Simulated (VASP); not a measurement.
Write the native input for VASP 6.6.1 that does the following.

- Task: single point
- Functional: LDA
- Potentials or basis: VASP PAW LDA potentials, release 64 (Pd)
- Cutoff: 500 eV
- k mesh: 18 × 18 × 18
- Occupations: gaussian, width 0.1 eV
- Spin: no spin polarisation
- Dipole correction: no
- Further INCAR settings: ALGO = Normal; EDIFF = 1e-06; NBANDS = 11

The structure of Pd lies in POSCAR:

```
Pd
1.0
    0.0000000000      1.9194202420      1.9194202420
    1.9194202420      0.0000000000      1.9194202420
    1.9194202420      1.9194202420      0.0000000000
Pd
1
Direct
    0.0000000000      0.0000000000      0.0000000000
```

These files were run (other wordings do the same):

INCAR

```
SYSTEM = Pd
PREC = Accurate ; ENCUT = 500
EDIFF = 1E-6 ; ISMEAR = 0
SIGMA = 0.1 ; LREAL = .False.
LASPH = .True. ; NELM = 120
ALGO = Normal ; ISIF = 2
LWAVE = .False. ; LCHARG = .False.
GGA = CA ; NBANDS = 11
GGA_COMPAT = .False.
```

KPOINTS

```
Automatic mesh
0
Gamma
  18 18 18
  0 0 0
```

Potentials or basis: VASP PAW LDA potentials, release 64 (Pd).

The run is started by

```bash
$ cat potpaw_LDA.64/Pd/POTCAR > POTCAR
$ mpirun -np 1 vasp_std > vasp.out
```

It gave:

```yaml
Pressure: 0.4 GPa
Band_gap_on_the_k_mesh: zero (bands 5 and 6 overlap by 1.71 eV)
```

Run time: 22 s on 1 thread of Intel Xeon 8481C, with other jobs on the host, peak memory 0.14 GiB.
